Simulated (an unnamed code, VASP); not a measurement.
## Two plane-wave programs on HfH8

```
Hf H
1.0
     3.76654    0.00000    0.00000
    -1.88327    3.26192    0.00000
     0.00000    0.00000    5.65568
Hf H
1 8
Direct
  0.00000 0.00000 0.50000
  0.51731 0.66931 0.00000
  0.33069 0.84801 0.00000
  0.15199 0.48269 0.00000
  0.66931 0.51731 0.00000
  0.84801 0.33069 0.00000
  0.48269 0.15199 0.00000
  0.33333 0.66667 0.50000
  0.66667 0.33333 0.50000
```

Alike in both runs: task single point; functional PBE; k mesh 6 × 6 × 4; occupations gaussian, width 0.1 eV; no spin polarisation.

|  | VASP | unnamed code |
| --- | --- | --- |
| version | VASP 6.6.1 | unnamed code |
| potentials or method | VASP PAW PBE potentials, release 64 (Hf_pv, H) | scalar-relativistic, plane waves, PAW |
| plane-wave cutoff (eV) | 500 | 420 |
| valence electrons in the cell | 18 | 34 |

```tsv
	VASP	unnamed code	unnamed code less VASP
gap on the k mesh at the Fermi level (eV)	none	none	-
pressure (GPa)	-9.5	-9.0	+0.46
traceless stress, the component that is largest in VASP (GPa)	7.54	7.41	-0.129
rms of the force components (eV/Å)	1.131	1.130	-0.0017
```

Atom by atom the forces differ by 0.002 eV/Å (rms over components). A gap of «none» marks a metal or a gap that the smearing closes. VASP's potentials hold 18 valence electrons a cell and the unnamed code's 34, so a difference there can come from the potentials and not from the codes.

Spin-orbit coupling is off throughout.

Time and hardware:

|  | VASP | unnamed code |
| --- | --- | --- |
| wall time | not given | 3 s |
| run on | 1 core | 1 thread |
| processor | AMD EPYC 9R45 (Zen 5) | Intel Xeon at 2.7 GHz |
| launch command | `mpirun -np 1 vasp_std > vasp.out` | `dft run input.yaml --threads 1 --pin off --max-ram 2560MiB --backend cpu --events-out ev --progress --plain --runs-dir out` |

Each run was timed once on a shared host, so it is rough. A time includes anything else that the run computed. The unnamed code was a development build. These times show the scale of the cost.
